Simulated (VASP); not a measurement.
# Yb (Fm-3m) in VASP: a series of runs

Yb is run at these levels: r2SCAN; tasks: single point.

Everything below comes from runs of VASP 6.6.1. Logs are shortened: lines on timing, memory, paths and dates and some standing lists are left out, and cuts for length are marked.

### Step 1. The cell of the first run

The structure is cubic, space group Fm-3m (No. 225). The conventional cell has a = 5.219 Å, b = 5.219 Å, c = 5.219 Å, α = 90.00°, β = 90.00°, γ = 90.00°. Within 4.8 Å of Yb (site symmetry m-3m) lie 12 Yb at 3.69 Å.

### Step 2. Single point, r2SCAN

File POSCAR:

```
Yb
1.0
    0.0000000000      2.6096620394      2.6096620394
    2.6096620394      0.0000000000      2.6096620394
    2.6096620394      2.6096620394      0.0000000000
Yb
1
Direct
    0.0000000000      0.0000000000      0.0000000000
```

File INCAR.step1:

```
ALGO = Normal
EDIFF = 1E-4
ENCUT = 520
GGA = PE
ISMEAR = 0
LASPH = True
LCHARG = False
LREAL = False
LWAVE = True
NBANDS = 18
NELM = 100
PREC = Accurate
SIGMA = 0.2
```

File INCAR.step2:

```
ALGO = Normal
EDIFF = 1E-7
ENCUT = 520
ISIF = 2
ISMEAR = 0
ISTART = 1
LASPH = True
LCHARG = False
LMIXTAU = True
LREAL = False
LWAVE = False
METAGGA = R2SCAN
NBANDS = 18
NELM = 100
PREC = Accurate
SIGMA = 0.2
```

File KPOINTS:

```
k-points
0
Gamma
  10 10 10
```

Potentials or basis: VASP PAW PBE potentials, release 64 (Yb).

Started as:

```
> cat potpaw_PBE.64/Yb/POTCAR > POTCAR
> cp INCAR.step1 INCAR
> mpirun -np 1 vasp_std > vasp.out
> cp INCAR.step2 INCAR
> mpirun -np 1 vasp_std > vasp.out
```

OUTCAR:

```text
EDIFF = 1E-7
   ENCUT = 520
   ISIF = 2
   ISMEAR = 0
   ISTART = 1
   LASPH = True
   LREAL = False
   METAGGA = R2SCAN
   NELM = 100
   PREC = Accurate

 ion  position               nearest neighbor table
   1  0.000  0.000  0.000-

  LATTYP: Found a face centered cubic cell.
 ALAT       =     5.2193240788

  Lattice vectors:

 A1 = (   0.0000000000,   2.6096620394,   2.6096620394)
 A2 = (   2.6096620394,   0.0000000000,   2.6096620394)
 A3 = (   2.6096620394,   2.6096620394,   0.0000000000)

Analysis of symmetry for initial positions (statically):
=====================================================================
 Subroutine PRICEL returns:
 Original cell was already a primitive cell.

 Routine SETGRP: Setting up the symmetry group for a
 face centered cubic supercell.

 Subroutine GETGRP returns: Found 48 space group operations
 (whereof 48 operations were pure point group operations)
 out of a pool of 48 trial point group operations.

The static configuration has the point symmetry O_h .

Analysis of symmetry for dynamics (positions and initial velocities):
=====================================================================
 Subroutine PRICEL returns:
 Original cell was already a primitive cell.

 Routine SETGRP: Setting up the symmetry group for a
 face centered cubic supercell.

 Subroutine GETGRP returns: Found 48 space group operations
 (whereof 48 operations were pure point group operations)
 out of a pool of 48 trial point group operations.

The dynamic configuration has the point symmetry O_h .

 Subroutine INISYM returns: Found 48 space group operations
 (whereof 48 operations are pure point group operations),
 and found     1 'primitive' translations

----------------------------------------------------------------------------------------

                                     Primitive cell

  volume of cell :      35.5454

  direct lattice vectors                    reciprocal lattice vectors
     0.000000000  2.609662039  2.609662039    -0.191595690  0.191595690  0.191595690
     2.609662039  0.000000000  2.609662039     0.191595690 -0.191595690  0.191595690
     2.609662039  2.609662039  0.000000000     0.191595690  0.191595690 -0.191595690

  length of vectors
     3.690619449  3.690619449  3.690619449     0.331853470  0.331853470  0.331853470

  position of ions in fractional coordinates (direct lattice)
[... 72 lines left out ...]
   LNONCOLLINEAR =      F non collinear calculations
   LSORBIT =      F    spin-orbit coupling
   LASPH  =      T    aspherical Exc in radial PAW
   ENCUT  =  520.0 eV  38.22 Ry    6.18 a.u.   6.86  6.86  6.86*2*pi/ulx,y,z
   NELM   =    100;   NELMIN=  2; NELMDL=  0     # of ELM steps
   EDIFF  = 0.1E-06   stopping-criterion for ELM
   LREAL  =      F    real-space projection
   EDIFFG = 0.1E-05   stopping-criterion for IOM
   NSW    =      0    number of steps for IOM
   IBRION =     -1    ionic relax: 0-MD 1-quasi-New 2-CG
   NFREE  =      0    steps in history (QN), initial steepest desc. (CG)
   ISIF   =      2    stress and relaxation
   ISYM   =      2    0-nonsym 1-usesym 2-fastsym
   POTIM  = 0.5000    time-step for ionic-motion
   TEBEG  =    0.0;   TEEND  =   0.0 temperature during run
   PSTRESS=    0.0 pullay stress
   NELECT =      24.0000    total number of electrons
   NUPDOWN=      -1.0000    fix difference up-down
   EMIN   =  10.00;   EMAX   =-10.00  energy-range for DOS
   EFERMI =   0.00;   METHOD = LEGACY
   ISMEAR =     0;   SIGMA  =   0.20  broadening in eV -4-tet -1-fermi 0-gaus
   EFERMI_NEDOS =   21; number of points for ismear=-14 and -15
   IALGO  =     38    algorithm
   IMIX   =      4    mixing-type and parameters
     AMIX     =   0.40;   BMIX     =  1.00
     AMIX_MAG =   1.60;   BMIX_MAG =  1.00
  volume/ion in A,a.u.               =      35.55       239.87
  Fermi-wavevector in a.u.,A,eV,Ry     =   1.436209  2.714041 28.064687  2.062696
  Thomas-Fermi vector in A             =   2.555423
   LORBIT       =      0    0 simple, 1 ext, 2 COOP (PROOUT), +10 PAW based schemes
   METAGGA = R2SCAN    functional components
   LHFCALC =     F    Hartree Fock is set to
   AEXX    =    0.0000 exact exchange contribution
   IVDW    =     0    specifies the selected vdW correction
   LEPSILON=     F    determine dielectric tensor
   LRPA    =     F    only Hartree local field effects (RPA)
 non-spin polarized calculation
 Gauss-broadening in eV      SIGMA  =   0.20
  energy-cutoff  :      520.00
  volume of cell :       35.55
 maximum number of plane-waves:       982
   NGX = 13   NGY = 13   NGZ = 13

 number of electron      24.0000014 magnetization

 Free energy of the ion-electron system (eV)
  ---------------------------------------------------
  ext. energy  EPLUGINS =         0.00000000
  ---------------------------------------------------
  free energy    TOTEN  =       -35.54465297 eV

  energy without entropy =      -35.50675204  energy(sigma->0) =      -35.52570250

 E-fermi :   1.5860     XC(G=0): -10.1891

 val. band max:        1.5564338735   @ k =  -0.4000   0.3000   0.0000
 cond. band min:       1.6761466354   @ k =  -0.4000   0.3000   0.1000
 fundamental gap:      0.1197127619
 Fermi energy:         1.5859621577

 k-point     1 :       0.0000    0.0000    0.0000
  band No.  band energies     occupation
      1     -51.7969      2.00000
      2     -23.3463      2.00000
      3     -23.3462      2.00000
      4     -23.3462      2.00000
      5      -3.8318      2.00000
      6       1.0913      1.99953
[... 481 lines left out ...]
      5      -0.5247      2.00000
      6       1.1293      1.99876
[... 10 lines left out ...]
     17       8.4265      0.00000
     18      10.9808      0.00000

 [... further k-points ...]

------------------------ aborting loop because EDIFF is reached ----------------------------------------

  FORCE on cell =-STRESS in cart. coord.  units (eV):
  Direction    XX          YY          ZZ          XY          YZ          ZX
  --------------------------------------------------------------------------------------
  -------------------------------------------------------------------------------------
  Total       -0.0836717     -0.0836717     -0.0836717     -0.0000000     -0.0000000      0.0000000
  in kB       -3.7714315     -3.7714315     -3.7714315     -0.0000000     -0.0000000      0.0000000
  external PRESSURE =      -3.7714315 kB  Pullay stress =       0.0000000 kB

 VOLUME and BASIS-vectors are now :
 -----------------------------------------------------------------------------
  energy-cutoff  :      520.00
  volume of cell :       35.55
      direct lattice vectors                 reciprocal lattice vectors
     0.000000000  2.609662039  2.609662039    -0.191595690  0.191595690  0.191595690
     2.609662039  0.000000000  2.609662039     0.191595690 -0.191595690  0.191595690
     2.609662039  2.609662039  0.000000000     0.191595690  0.191595690 -0.191595690

 POSITION                                       TOTAL-FORCE (eV/Angst)
 -----------------------------------------------------------------------------------
      0.00000      0.00000      0.00000         0.000000     -0.000000      0.000000
 -----------------------------------------------------------------------------------
    total drift:                               -0.000000     -0.000000     -0.000000

  FREE ENERGIE OF THE ION-ELECTRON SYSTEM (eV)
  ---------------------------------------------------
  free  energy   TOTEN  =       -35.5446529658 eV

  energy  without entropy=      -35.5067520358  energy(sigma->0) =      -35.52570250
```

It took 2.6 min on 1 thread of Intel Xeon 6975P-C (Granite Rapids), shared host; peak memory 0.2 GiB.

What came out:

```yaml
Free_energy: -35.5447 eV
Pressure: -0.4 GPa
```

Levels at points of the mesh, in eV from the Fermi level:
```tsv
k point	band 8	band 9	band 10	band 11	band 12	band 13	band 14	band 15	band 16	band 17
(0.00, 0.00, 0.00)	-0.42	-0.42	-0.37	-0.37	-0.37	3.16	3.16	3.16	5.38	5.38
(0.50, 0.00, 0.00)	-0.47	-0.44	-0.36	-0.34	-0.34	0.25	2.89	2.89	6.96	6.96
(0.50, 0.50, 0.00)	-0.46	-0.43	-0.36	-0.36	-0.34	0.14	1.71	6.98	7.43	7.43
```

Caveat: the PAW data sets were made with another functional, which shifts forces and pressure a little; spin-orbit coupling is left out, which moves the levels of the heavy elements. Spin polarisation is off, so any magnetic state and its effect on volume and gap are missing.

### Step 3. Single point, r2SCAN

POSCAR is that of step 2.

File INCAR.step1:

```
PREC = Accurate
ENCUT = 520
ISMEAR = 0
SIGMA = 0.3
LREAL = False
LASPH = True
NELM = 80
NBANDS = 18
GGA = PE
ALGO = Normal
EDIFF = 1E-4
LWAVE = True
LCHARG = False
```

File INCAR.step2:

```
PREC = Accurate
ENCUT = 520
EDIFF = 1E-6
ISMEAR = 0
SIGMA = 0.3
LREAL = False
LASPH = True
NELM = 80
ALGO = Normal
ISIF = 2
LWAVE = False
LCHARG = False
METAGGA = R2SCAN
LMIXTAU = True
NBANDS = 18
ISTART = 1
```

File KPOINTS:

```
Automatic mesh
0
Gamma
  10 10 10
```

Potentials or basis: VASP PAW PBE potentials, release 64 (Yb).

Started as:

```
> cat potpaw_PBE.64/Yb/POTCAR > POTCAR
> cp INCAR.step1 INCAR
> mpirun -np 1 vasp_std > vasp.out
> cp INCAR.step2 INCAR
> mpirun -np 1 vasp_std > vasp.out
```

Run time: 93 s. Hardware: 1 thread of Intel Xeon 6975P-C (Granite Rapids), shared host; peak memory 0.19 GiB.

It converged, with:

- Free energy: -35.5728 eV
- Pressure: 1.0 GPa

Levels at points of the mesh, in eV from the Fermi level:
| k point | band 8 | band 9 | band 10 | band 11 | band 12 | band 13 | band 14 | band 15 | band 16 | band 17 |
| --- | --- | --- | --- | --- | --- | --- | --- | --- | --- | --- |
| (0.00, 0.00, 0.00) | -0.54 | -0.54 | -0.48 | -0.48 | -0.48 | 3.14 | 3.14 | 3.14 | 5.35 | 5.35 |
| (0.50, 0.00, 0.00) | -0.58 | -0.55 | -0.47 | -0.46 | -0.46 | 0.22 | 2.87 | 2.87 | 6.93 | 6.93 |
| (0.50, 0.50, 0.00) | -0.57 | -0.54 | -0.47 | -0.47 | -0.45 | 0.12 | 1.69 | 6.95 | 7.40 | 7.40 |

Caveat: so wide a smearing shifts energies and pressures; the PAW data sets were made with another functional, which shifts forces and pressure a little; spin-orbit coupling is left out, which moves the levels of the heavy elements. Spin polarisation is off, so any magnetic state and its effect on volume and gap are missing.

### Step 4. Single point, r2SCAN

POSCAR is that of step 3.

File INCAR.step1:

```
SYSTEM = Yb
PREC = Accurate ; ENCUT = 520
ISMEAR = 0 ; SIGMA = 0.6
LREAL = .FALSE. ; LASPH = .TRUE.
NELM = 80 ; NBANDS = 18
GGA = PE ; ALGO = Normal
EDIFF = 1E-4 ; LWAVE = .TRUE.
LCHARG = .FALSE.
```

File INCAR.step2:

```
SYSTEM = Yb
PREC = Accurate ; ENCUT = 520
EDIFF = 1E-6 ; ISMEAR = 0
SIGMA = 0.6 ; LREAL = .FALSE.
LASPH = .TRUE. ; NELM = 80
ALGO = Normal ; ISIF = 2
LWAVE = .FALSE. ; LCHARG = .FALSE.
METAGGA = R2SCAN ; LMIXTAU = .TRUE.
NBANDS = 18 ; ISTART = 1
```

File KPOINTS:

```
regular mesh
0
G
  10 10 10
  0 0 0
```

Potentials or basis: VASP PAW PBE potentials, release 64 (Yb).

Started as:

```
> cat potpaw_PBE.64/Yb/POTCAR > POTCAR
> cp INCAR.step1 INCAR
> mpirun -np 1 vasp_std > vasp.out
> cp INCAR.step2 INCAR
> mpirun -np 1 vasp_std > vasp.out
```

OUTCAR:

```text
SYSTEM = Yb
   PREC = Accurate
   ENCUT = 520
   EDIFF = 1E-6
   ISMEAR = 0
   LREAL = .FALSE.
   LASPH = .TRUE.
   NELM = 80
   ISIF = 2
   METAGGA = R2SCAN
   ISTART = 1

 ion  position               nearest neighbor table
   1  0.000  0.000  0.000-

  LATTYP: Found a face centered cubic cell.
 ALAT       =     5.2193240788

  Lattice vectors:

 A1 = (   0.0000000000,   2.6096620394,   2.6096620394)
 A2 = (   2.6096620394,   0.0000000000,   2.6096620394)
 A3 = (   2.6096620394,   2.6096620394,   0.0000000000)

[... 683 lines left out ...]
 [... further k-points ...]

------------------------ aborting loop because EDIFF is reached ----------------------------------------

  FORCE on cell =-STRESS in cart. coord.  units (eV):
  Direction    XX          YY          ZZ          XY          YZ          ZX
  --------------------------------------------------------------------------------------
  -------------------------------------------------------------------------------------
  Total       -0.0179017     -0.0179017     -0.0179017     -0.0000000     -0.0000000      0.0000000
  in kB       -0.8069030     -0.8069030     -0.8069030     -0.0000000     -0.0000000      0.0000000
  external PRESSURE =      -0.8069030 kB  Pullay stress =       0.0000000 kB

 VOLUME and BASIS-vectors are now :
 -----------------------------------------------------------------------------
  energy-cutoff  :      520.00
  volume of cell :       35.55
      direct lattice vectors                 reciprocal lattice vectors
     0.000000000  2.609662039  2.609662039    -0.191595690  0.191595690  0.191595690
     2.609662039  0.000000000  2.609662039     0.191595690 -0.191595690  0.191595690
     2.609662039  2.609662039  0.000000000     0.191595690  0.191595690 -0.191595690

 POSITION                                       TOTAL-FORCE (eV/Angst)
 -----------------------------------------------------------------------------------
      0.00000      0.00000      0.00000        -0.000000     -0.000000     -0.000000
 -----------------------------------------------------------------------------------
    total drift:                               -0.000000     -0.000000     -0.000000

  FREE ENERGIE OF THE ION-ELECTRON SYSTEM (eV)
  ---------------------------------------------------
  free  energy   TOTEN  =       -35.7513121412 eV

  energy  without entropy=      -35.2790117832  energy(sigma->0) =      -35.51516196
```

OSZICAR.step1:

```text
N       E                     dE             d eps       ncg     rms          rms(c)
DAV:   1     0.114748416746E+03    0.11475E+03   -0.87042E+03  2152   0.893E+03
DAV:   2     0.114628242041E+02   -0.10329E+03   -0.10002E+03  2126   0.547E+02
DAV:   3    -0.161140362202E+01   -0.13074E+02   -0.12893E+02  2536   0.115E+02
DAV:   4    -0.370081484210E+01   -0.20894E+01   -0.20781E+01  3300   0.341E+01
DAV:   5    -0.382525776015E+01   -0.12444E+00   -0.12426E+00  2968   0.103E+01    0.167E+01
DAV:   6    -0.481353524518E+01   -0.98828E+00   -0.49789E+00  2056   0.527E+01    0.341E+01
DAV:   7    -0.562411005997E+01   -0.81057E+00   -0.28146E-01  2992   0.198E+01    0.469E+01
DAV:   8    -0.511685872679E+01    0.50725E+00   -0.60844E-02  2838   0.117E+01    0.413E+01
DAV:   9    -0.391167892054E+01    0.12052E+01   -0.10854E+00  1958   0.454E+01    0.199E+01
DAV:  10    -0.379306613007E+01    0.11861E+00   -0.20225E-01  3124   0.142E+01    0.128E+01
DAV:  11    -0.378951163202E+01    0.35545E-02   -0.94050E-03  3112   0.166E+00    0.115E+01
DAV:  12    -0.378611071643E+01    0.34009E-02   -0.59091E-03  2124   0.291E+00    0.638E+00
DAV:  13    -0.378622063455E+01   -0.10992E-03   -0.83582E-04  2510   0.188E-01    0.464E+00
DAV:  14    -0.378619266991E+01    0.27965E-04   -0.24141E-04  2034   0.272E-01
   1 F= -.37861927E+01 E0= -.35442911E+01  d E =-.483803E+00
```

It took 86 s on 1 thread of Intel Xeon 6975P-C (Granite Rapids), shared host; peak memory 0.19 GiB.

Results:

* Free energy: -35.7513 eV
* Pressure: -0.1 GPa
* Band gap on the k mesh: zero (bands 12 and 13 overlap by 0.02 eV)

Levels at points of the mesh, in eV from the Fermi level:
```csv
k point,band 8,band 9,band 10,band 11,band 12,band 13,band 14,band 15,band 16,band 17
"(0.00, 0.00, 0.00)",-0.91,-0.91,-0.83,-0.83,-0.83,3.09,3.09,3.09,5.30,5.30
"(0.50, 0.00, 0.00)",-0.93,-0.90,-0.84,-0.84,-0.83,0.17,2.83,2.83,6.86,6.86
"(0.50, 0.50, 0.00)",-0.92,-0.91,-0.85,-0.85,-0.84,0.10,1.67,6.88,7.32,7.32
```

Caveat: so wide a smearing shifts energies and pressures; the PAW data sets were made with another functional, which shifts forces and pressure a little; spin-orbit coupling is left out, which moves the levels of the heavy elements. Spin polarisation is off, so any magnetic state and its effect on volume and gap are missing.

(Part 1 of 2 ends here.)

The gap in the log of VASP goes by the Fermi energy; the results here count the filled bands.